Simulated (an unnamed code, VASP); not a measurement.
WS2 in VASP and in the unnamed code

File INCAR:

```
PREC = Accurate
ENCUT = 400
EDIFF = 1E-6
ISMEAR = 0
SIGMA = 0.05
LREAL = False
LASPH = True
NELM = 120
ALGO = Normal
ISIF = 2
LWAVE = False
LCHARG = False
LDIPOL = True
IDIPOL = 3
DIPOL = 0.5 0.5 0.394
GGA = PE
IVDW = 12
NBANDS = 35
GGA_COMPAT = False
NELMDL = -8
```

File KPOINTS:

```
regular mesh
0
Gamma
  9 9 1
```

Contents of POSCAR:

```
WS2
1.0
    3.1595456682      0.0000000000      0.0000000000
   -1.5797728341      2.7362468131      0.0000000000
    0.0000000000      0.0000000000     23.8042574330
S W
4 2
Direct
    0.3333333333      0.6666666667      0.1890418137
    0.3333333333      0.6666666667      0.3214605092
    0.6666666667      1.3333333333      0.4659724735
    0.6666666667      1.3333333333      0.5983911690
    0.6666666667      0.3333333333      0.2552511584
    0.3333333333      1.6666666667      0.5321818182
```

Input for the unnamed code:

```yaml
crystal:
  lattice:
    - [3.1595456682, 0.0, 0.0]
    - [-1.5797728341, 2.7362468131, 0.0]
    - [0.0, 0.0, 23.804257433]
  atoms:
    - { symbol: S, position: [0.3333333333, 0.6666666667, 0.1890418137] }
    - { symbol: W, position: [0.6666666667, 0.3333333333, 0.2552511584] }
    - { symbol: S, position: [0.3333333333, 0.6666666667, 0.3214605092] }
    - { symbol: S, position: [0.6666666667, 1.3333333333, 0.4659724735] }
    - { symbol: W, position: [0.3333333333, 1.6666666667, 0.5321818182] }
    - { symbol: S, position: [0.6666666667, 1.3333333333, 0.598391169] }
basis:
  ecutwfc: 420
kpoints:
  mp_grid: { grid: [9, 9, 1] }
hamiltonian:
  xc: pbe
  pseudopotentials: { kind: paw, paw: { folder: soft_1 } }
  dispersion: d3bj
scf:
  occupations: { method: gaussian, width: 0.05 }
  initial_density: { chi_scale: 0.1 }
output:
  forces: true
  eigenvalues: true
efield:
  axis: 3
  dipole_correction: true
  ramp_width: 0.04
```

Alike in both runs: task single point; functional PBE; dispersion D3(BJ); k mesh 9 × 9 × 1; occupations gaussian, width 0.05 eV; no spin polarisation.

```csv
,VASP,unnamed code
version,VASP 6.6.1,unnamed code
potentials or method,"VASP PAW PBE potentials, release 64 (S, W_sv)","scalar-relativistic, plane waves, PAW"
plane-wave cutoff (eV),400,420
valence electrons in the cell,52,52
```

The unnamed code gave:

```
gap on the k mesh at the Fermi level (eV) : 1.75
rms of the force components (eV/Å)        : 0.029
```

Problem. What did VASP give for the same quantities?

Solution. gap on the k mesh at the Fermi level (eV): 1.76; rms of the force components (eV/Å): 0.029.

Neither program's run includes spin-orbit coupling.

Time and hardware:

|  | VASP | unnamed code |
| --- | --- | --- |
| wall time | not given | 7.2 s |
| run on | 1 core | 1 thread |
| processor | Intel Xeon 8259CL | Intel Xeon Platinum 8488C (Sapphire Rapids) |
| launch command | `mpirun -np 1 vasp_std > vasp.out` | `dft run input.yaml --threads 1 --pin off --max-ram 3072MiB --backend cpu --events-out ev --progress --plain --runs-dir out` |

Each time is that of a single run on a host shared with other jobs, which can slow it. A run may also have computed things that aren't shown. The unnamed code was a development build.
